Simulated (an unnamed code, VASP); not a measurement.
# Au in VASP and in the unnamed code

File INCAR:

```
ALGO = Normal ; EDIFF = 1E-8
ENCUT = 400 ; GGA_COMPAT = False
ISIF = 2 ; ISMEAR = -1
LASPH = True ; LCHARG = False
LEFG = True ; LREAL = False
LWAVE = False ; NBANDS = 18
NELM = 120 ; PREC = Accurate
SIGMA = 0.05
```

Contents of KPOINTS:

```
k-points
0
Gamma
  18 18 10
```

The input POSCAR:

```
Au
1.0
    2.9000000000      0.0000000000      0.0000000000
   -1.4500000000      2.5114736710      0.0000000000
    0.0000000000      0.0000000000      4.8800000000
Au
2
Direct
    0.3333333333      0.6666666667      0.7500000000
    0.6666666667      0.3333333333      0.2500000000
```

Input for the unnamed code:

```yaml
crystal:
  lattice:
    - [2.9, 0.0, 0.0]
    - [-1.45, 2.511473671, 0.0]
    - [0.0, 0.0, 4.88]
  atoms:
    - { symbol: Au, position: [0.3333333333, 0.6666666667, 0.75] }
    - { symbol: Au, position: [0.6666666667, 0.3333333333, 0.25] }
kpoints:
  mp_grid: { grid: [18, 18, 10] }
scf:
  occupations: { method: fermi_dirac, width: 0.05 }
hamiltonian:
  xc: lda
  pseudopotentials: { kind: paw, frozen_core: stored }
output:
  forces: true
  stress: true
  populations: true
  efg: { quadrupole_moments_barn: { Au: 0.547 } }
```

Alike in both runs: task electric field gradients; functional LDA; k mesh 18 × 18 × 10; occupations fermi-dirac, width 0.05 eV; no spin polarisation.

```csv
,VASP,unnamed code
version,VASP 6.6.1,unnamed code
potentials or method,"VASP PAW LDA potentials, release 64 (Au)","plane-wave PAW, scalar-relativistic"
plane-wave cutoff (eV),400,420
valence electrons in the cell,22,38
```

VASP gave:

| Property | Result |
| --- | --- |
| pressure (GPa) | -10.3 |
| traceless stress, the component that is largest in VASP (GPa) | 0.21 |
| size of Vzz on the site where it differs most (V/Å²) | 24.1 |

Task: What did the unnamed code give for the same quantities?

Result: Pressure (GPa): -10.7; traceless stress, the component that is largest in VASP (GPa): 0.33; size of Vzz on the site where it differs most (V/Å²): 12.4.

The unnamed code warns that its potentials were made for another functional, while VASP's fit it. LDA's correlation is that of Perdew and Zunger in VASP and of Perdew and Wang (1992) in the unnamed code. VASP's potentials hold 22 valence electrons a cell and the unnamed code's 38, so a difference there can come from the potentials and not from the codes.

Neither program's run includes spin-orbit coupling.

Time and hardware:

- unnamed code: 21 s of wall time on 1 thread of an Intel Xeon at 2.5 GHz (Skylake/Cascade Lake), started by `dft run input.yaml --threads 1 --pin off --max-ram 3072MiB --backend cpu --events-out ev --progress --plain --runs-dir out`.

Each run was timed once on a shared host, so it is rough. A time includes anything else that the run computed. The unnamed code was a development build. These times show the scale of the cost.
